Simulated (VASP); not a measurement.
# InSb (P1) in VASP: single point with r2SCAN

Aim: the single point of InSb with r2SCAN.

All numbers are computed with VASP 6.6.1; they aren't measurements. Logs are shortened: lines on timing, memory, paths and dates and some standing lists are left out, and cuts for length are marked.

### Step 1. The cell of the first run

The typed cell holds 16 atoms: a = 7.538 Å, b = 7.538 Å, c = 7.538 Å, α = 90.00°, β = 90.00°, γ = 90.00°.

### Step 2. Single point, r2SCAN

The input, POSCAR:

```
InSb
1.0
    7.5379524539      0.0000000000      0.0000000000
    0.0000000000      7.5379524539      0.0000000000
    0.0000000000      0.0000000000      7.5379524539
In Sb
8 8
Direct
    0.0086612380     -0.0106929568     -0.0003202461
    0.0049750911     -0.0044245437      0.5089607587
    0.0039903409      0.4955918763      0.0237260716
    0.0014166977      0.4788279075      0.4951522344
    0.5037873379      0.0032730374     -0.0175194790
    0.4913643357     -0.0309724692      0.4869611506
    0.4910911846      0.5194800609     -0.0066706444
    0.4875131572      0.4854980212      0.4932611373
    0.2495319533      0.2569543934      0.2371269932
    0.2572540769      0.2745792060      0.7664305440
    0.2432827762      0.7549633717      0.2402078033
    0.2529775840      0.7407420031      0.7415256377
    0.7588950759      0.2705040941      0.2430346982
    0.7503475293      0.2529332749      0.7587185028
    0.7596968852      0.7464076000      0.2663661004
    0.7348041837      0.7627193240      0.7621008537
```

The input, INCAR.step1:

```
  PREC = Accurate
  ENCUT = 520
  ISMEAR = -1
  SIGMA = 0.039
  LREAL = Auto
  LASPH = T
  NELM = 60
  NBANDS = 86
  GGA = PE
  ALGO = Normal
  EDIFF = 1E-4
  LWAVE = T
  LCHARG = F
```

The input, INCAR.step2:

```
  PREC = Accurate
  ENCUT = 520
  EDIFF = 1E-6
  ISMEAR = -1
  SIGMA = 0.039
  LREAL = Auto
  LASPH = T
  NELM = 60
  ALGO = Normal
  ISIF = 2
  LWAVE = F
  LCHARG = T
  METAGGA = R2SCAN
  LMIXTAU = T
  LELF = T
  LVHAR = T
  NBANDS = 86
  ISTART = 1
```

The input, KPOINTS:

```
Automatic mesh
0
Gamma
  2 2 2
```

Potentials or basis: VASP PAW PBE potentials, release 64 (In_d, Sb).

On the command line:

```console
cat potpaw_PBE.64/In_d/POTCAR potpaw_PBE.64/Sb/POTCAR > POTCAR
cp INCAR.step1 INCAR
mpirun -np 1 vasp_std > vasp.out
cp INCAR.step2 INCAR
mpirun -np 1 vasp_std > vasp.out
```

OUTCAR:

```text
PREC = Accurate
   ENCUT = 520
   EDIFF = 1E-6
   ISMEAR = -1
   LREAL = Auto
   LASPH = T
   NELM = 60
   ISIF = 2
   METAGGA = R2SCAN
   ISTART = 1

 ion  position               nearest neighbor table
   1  0.009  0.989  1.000-  11 3.09  16 3.22   9 3.25  12 3.27  15 3.30  14 3.32  10 3.35  13 3.38
                             2 3.70   3 3.73   5 3.74   5 3.81   3 3.82   2 3.84
   2  0.005  0.996  0.509-  12 3.20  15 3.21  11 3.26  16 3.30  14 3.32   9 3.39  13 3.43  10 3.44
                             4 3.64   6 3.68   1 3.70   1 3.84   6 3.88   4 3.90
   3  0.004  0.496  0.024-  13 3.00   9 3.04  11 3.12  10 3.19  15 3.21  14 3.32  12 3.39  16 3.47
                             4 3.56   7 3.68   1 3.73   1 3.82   7 3.88   4 3.99
   4  0.001  0.479  0.495-  13 3.07   9 3.17  10 3.20  15 3.22  14 3.23  12 3.31  11 3.37   3 3.56
                            16 3.56   2 3.64   8 3.66   8 3.87   2 3.90   3 3.99
   5  0.504  0.003  0.982-  16 3.01  14 3.14  10 3.21  12 3.28   9 3.32  11 3.34  13 3.41  15 3.47
                             7 3.65   1 3.74   6 3.75   1 3.81   6 3.81   7 3.89
   6  0.491  0.969  0.487-  11 3.09  15 3.11  12 3.14  16 3.18   9 3.40  14 3.55  13 3.55  10 3.59
                             8 3.65   2 3.68   5 3.75   5 3.81   2 3.88   8 3.89
   7  0.491  0.519  0.993-  10 3.07  12 3.10  16 3.13  11 3.18   9 3.26  14 3.31  13 3.34  15 3.36
                             5 3.65   3 3.68   8 3.78   8 3.78   3 3.88   5 3.89
   8  0.488  0.485  0.493-  10 3.13   9 3.15  12 3.21  13 3.22  14 3.32  15 3.32  11 3.34  16 3.46
                             6 3.65   4 3.66   7 3.78   7 3.78   4 3.87   6 3.89
   9  0.250  0.257  0.237-   3 3.04   8 3.15   4 3.17   1 3.25   7 3.26   5 3.32   2 3.39   6 3.40
                            10 3.55  13 3.70  11 3.75  11 3.78
  10  0.257  0.275  0.766-   7 3.07   8 3.13   3 3.19   4 3.20   5 3.21   1 3.35   2 3.44  12 3.52
                             9 3.55   6 3.59  14 3.72
  11  0.243  0.755  0.240-   1 3.09   6 3.09   3 3.12   7 3.18   2 3.26   5 3.34   8 3.34   4 3.37
                            15 3.65   9 3.75  12 3.76  12 3.78   9 3.78
  12  0.253  0.741  0.742-   7 3.10   6 3.14   2 3.20   8 3.21   1 3.27   5 3.28   4 3.31   3 3.39
                            10 3.52  16 3.64  11 3.76  11 3.78
  13  0.759  0.271  0.243-   3 3.00   4 3.07   8 3.22   7 3.34   1 3.38   5 3.41   2 3.43   6 3.55
                            15 3.59  14 3.65   9 3.70
  14  0.750  0.253  0.759-   5 3.14   4 3.23   7 3.31   3 3.32   2 3.32   8 3.32   1 3.32   6 3.55
                            13 3.65  16 3.70  10 3.72
  15  0.760  0.746  0.266-   6 3.11   2 3.21   3 3.21   4 3.22   1 3.30   8 3.32   7 3.36   5 3.47
                            13 3.59  11 3.65  16 3.74
  16  0.735  0.763  0.762-   5 3.01   7 3.13   6 3.18   1 3.22   2 3.30   8 3.46   3 3.47   4 3.56
                            12 3.64  14 3.70  15 3.74

  LATTYP: Found a simple cubic cell.
 ALAT       =     7.5379524539

  Lattice vectors:

 A1 = (   7.5379524539,   0.0000000000,   0.0000000000)
 A2 = (   0.0000000000,   7.5379524539,   0.0000000000)
[... 153 lines left out ...]
   EFERMI =   0.00;   METHOD = LEGACY
   ISMEAR =    -1;   SIGMA  =   0.04  broadening in eV -4-tet -1-fermi 0-gaus
   EFERMI_NEDOS =   21; number of points for ismear=-14 and -15
   IALGO  =     38    algorithm
   IMIX   =      4    mixing-type and parameters
     AMIX     =   0.40;   BMIX     =  1.00
     AMIX_MAG =   1.60;   BMIX_MAG =  1.00
  volume/ion in A,a.u.               =      26.77       180.65
  Fermi-wavevector in a.u.,A,eV,Ry     =   1.138349  2.151169 17.630966  1.295839
  Thomas-Fermi vector in A             =   2.275054
   LORBIT       =      0    0 simple, 1 ext, 2 COOP (PROOUT), +10 PAW based schemes
   METAGGA = R2SCAN    functional components
   LHFCALC =     F    Hartree Fock is set to
   AEXX    =    0.0000 exact exchange contribution
   IVDW    =     0    specifies the selected vdW correction
   LEPSILON=     F    determine dielectric tensor
   LRPA    =     F    only Hartree local field effects (RPA)
 non-spin polarized calculation
  energy-cutoff  :      520.00
  volume of cell :      428.31
 maximum number of plane-waves:     11536
   NGX = 29   NGY = 29   NGZ = 29

 number of electron     143.9999996 magnetization

 Free energy of the ion-electron system (eV)
  ---------------------------------------------------
  ext. energy  EPLUGINS =         0.00000000
  ---------------------------------------------------
  free energy    TOTEN  =      -384.45613075 eV

  energy without entropy =     -384.41851658  energy(sigma->0) =     -384.43732366

 E-fermi :   7.7639     XC(G=0): -10.8307

 val. band max:        7.7612366392   @ k =   0.0000   0.5000   0.0000
 cond. band min:       7.8062876731   @ k =   0.0000   0.0000   0.5000
 fundamental gap:      0.0450510338
 Fermi energy:         7.7639157224

 k-point     1 :       0.0000    0.0000    0.0000
  band No.  band energies     occupation
      1      -7.4624      2.00000
      2      -7.4548      2.00000
      3      -7.4518      2.00000
      4      -7.3969      2.00000
      5      -7.3957      2.00000
      6      -7.3920      2.00000
[... 685 lines left out ...]
     83      11.2598      0.00000
     84      11.3053      0.00000
 [bands above 84 left out]

------------------------ aborting loop because EDIFF is reached ----------------------------------------

  FORCE on cell =-STRESS in cart. coord.  units (eV):
  Direction    XX          YY          ZZ          XY          YZ          ZX
  --------------------------------------------------------------------------------------
  -------------------------------------------------------------------------------------
  Total        3.3985425     -0.0138023      1.3989313      0.0316180     -0.0990953      0.1474433
  in kB       12.7128553     -0.0516298      5.2329524      0.1182727     -0.3706838      0.5515379
  external PRESSURE =       5.9647260 kB  Pullay stress =       0.0000000 kB

 VOLUME and BASIS-vectors are now :
 -----------------------------------------------------------------------------
  energy-cutoff  :      520.00
  volume of cell :      428.31
      direct lattice vectors                 reciprocal lattice vectors
     7.537952454  0.000000000  0.000000000     0.132662020  0.000000000  0.000000000
     0.000000000  7.537952454  0.000000000     0.000000000  0.132662020  0.000000000
     0.000000000  0.000000000  7.537952454     0.000000000  0.000000000  0.132662020

 POSITION                                       TOTAL-FORCE (eV/Angst)
 -----------------------------------------------------------------------------------
      0.06529      7.45735      7.53554        -0.082570      0.135797     -0.081964
      0.03750      7.50460      3.83652         0.002386      0.193939      0.010803
      0.03008      3.73575      0.17885        -0.151109      0.304927     -0.619505
      0.01068      3.60938      3.73243         0.050087      0.272262      0.384476
      3.79752      0.02467      7.40589        -0.172859      0.231120      0.381616
      3.70388      7.30448      3.67069         0.047062      0.408028     -0.035264
[... 8 lines left out ...]
      5.72656      5.62639      2.00786        -0.136044     -0.021018     -0.137514
      5.53892      5.74934      5.74468         0.400380     -0.447955      0.064298
 -----------------------------------------------------------------------------------
    total drift:                                0.001207     -0.025506     -0.027085

  FREE ENERGIE OF THE ION-ELECTRON SYSTEM (eV)
  ---------------------------------------------------
  free  energy   TOTEN  =      -384.4561307460 eV

  energy  without entropy=     -384.4185165752  energy(sigma->0) =     -384.43732366
```

OUTCAR.step1:

```text
PREC = Accurate
   ENCUT = 520
   ISMEAR = -1
   LREAL = Auto
   LASPH = T
   NELM = 60
[... 959 lines left out ...]
      3.79752      0.02467      7.40589        -0.175347      0.207637      0.440705
      3.70388      7.30448      3.67069         0.059537      0.524647     -0.021234
[... 8 lines left out ...]
      5.72656      5.62639      2.00786        -0.157416     -0.029333     -0.216595
      5.53892      5.74934      5.74468         0.486162     -0.501959     -0.025345
 -----------------------------------------------------------------------------------
    total drift:                                0.001577     -0.021493     -0.026676

  FREE ENERGIE OF THE ION-ELECTRON SYSTEM (eV)
  ---------------------------------------------------
  free  energy   TOTEN  =       -52.3549856443 eV

  energy  without entropy=      -52.3148977292  energy(sigma->0) =      -52.33494169
```

Wall time 13 min (1 thread of AMD EPYC 9R45 (Zen 5), shared host); peak memory 0.53 GiB.

What came out:

| Property | Result |
| --- | --- |
| Free energy | -384.4561 eV |
| Pressure | 0.6 GPa |
| Largest force | 0.707 eV/Å |
| Band gap on the k mesh | zero (band 72 reaches 8.88 eV, above the bottom of band 73 at 7.76 eV) |

Forces on the atoms (eV/Å):
```
In  -0.083  0.136 -0.082
In   0.002  0.194  0.011
In  -0.151  0.305 -0.620
In   0.050  0.272  0.384
In  -0.173  0.231  0.382
In   0.047  0.408 -0.035
In   0.300 -0.030  0.339
In   0.205 -0.017 -0.075
Sb   0.327 -0.311  0.224
Sb  -0.208 -0.352 -0.066
Sb   0.210 -0.158 -0.157
Sb  -0.486  0.028  0.014
Sb  -0.426 -0.432 -0.150
Sb   0.120  0.195 -0.096
Sb  -0.136 -0.021 -0.138
Sb   0.400 -0.448  0.064
```

Stress tensor (GPa, compression positive):
```
 1.27  0.01  0.06
 0.01 -0.01 -0.04
 0.06 -0.04  0.52
```

Levels at points of the mesh, in eV from the Fermi level:
| k point | band 70 | band 71 | band 72 | band 73 | band 74 | band 75 |
| --- | --- | --- | --- | --- | --- | --- |
| (0.00, 0.00, 0.00) | -0.22 | -0.20 | 1.12 | 1.17 | 1.19 | 1.22 |
| (0.50, 0.00, 0.00) | -0.59 | -0.14 | -0.06 | 0.05 | 0.09 | 0.59 |
| (0.00, 0.50, 0.00) | -0.38 | -0.18 | -0.15 | 0.00 | 0.06 | 0.60 |
| (0.00, 0.00, 0.50) | -0.51 | -0.15 | -0.13 | 0.04 | 0.10 | 0.65 |
| (0.50, 0.50, 0.00) | -0.93 | -0.86 | -0.79 | 0.30 | 0.39 | 0.52 |
| (0.00, 0.50, 0.50) | -0.95 | -0.85 | -0.79 | 0.32 | 0.41 | 0.42 |
| (0.50, 0.00, 0.50) | -0.96 | -0.79 | -0.75 | 0.34 | 0.45 | 0.67 |
| (0.50, 0.50, 0.50) | -2.22 | -2.10 | -2.02 | 1.07 | 1.13 | 1.15 |

Caveat: the k points lie up to 0.42 Å⁻¹ apart; the PAW data sets were made with another functional, which shifts forces and pressure a little; spin-orbit coupling is left out, which moves the levels of the heavy elements.
